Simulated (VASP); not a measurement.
Runs of VASP 6.6.1 on Sn. The structure is that of space group Fd-3m (No. 227), or close to it. The cells are those of the table. 

```csv
cell,gap on the mesh (eV),pressure (GPa),largest force (eV/Å)
"a = 4.636, b = 4.636, c = 4.682 Å, angles 59.7, 59.7, 60.7°, 2 atoms",none,(a),-
"a = 4.613 Å, angles 59.3°, 2 atoms",none,-0.3,0.15
"a = 4.660 Å, angles 58.0°, 2 atoms",none,-0.2,0.39
"a = 4.659, b = 4.659, c = 4.590 Å, angles 60.5, 60.5, 59.0°, 2 atoms",none,-1.5,-
```

Alike in all rows: task electric field gradients; level LDA; potentials or basis VASP PAW LDA potentials, release 64 (Sn_d); no spin polarisation; k mesh 9 × 9 × 9; cutoff (eV) 400; smearing fermi-dirac 0.03 eV.

**Question.** Estimate the missing entries.

**Answer.** (a) -1.9.

Caveats: spin-orbit coupling is left out, which moves the levels of the heavy elements.

A k mesh can miss the band edges, and the runs leave out spin-orbit coupling on Sn.

A gap of «none» marks levels without a gap at the run's occupations.

Timing: 4 timed runs behind this (inputs of 2 atoms) took 72 s to 1.7 min of wall time each, on one MPI rank of Intel Xeon (Emerald Rapids) or Intel Xeon 8259CL. Launch command: `mpirun -np 1 vasp_std > vasp.out`. The hosts were shared, so the times are rough.
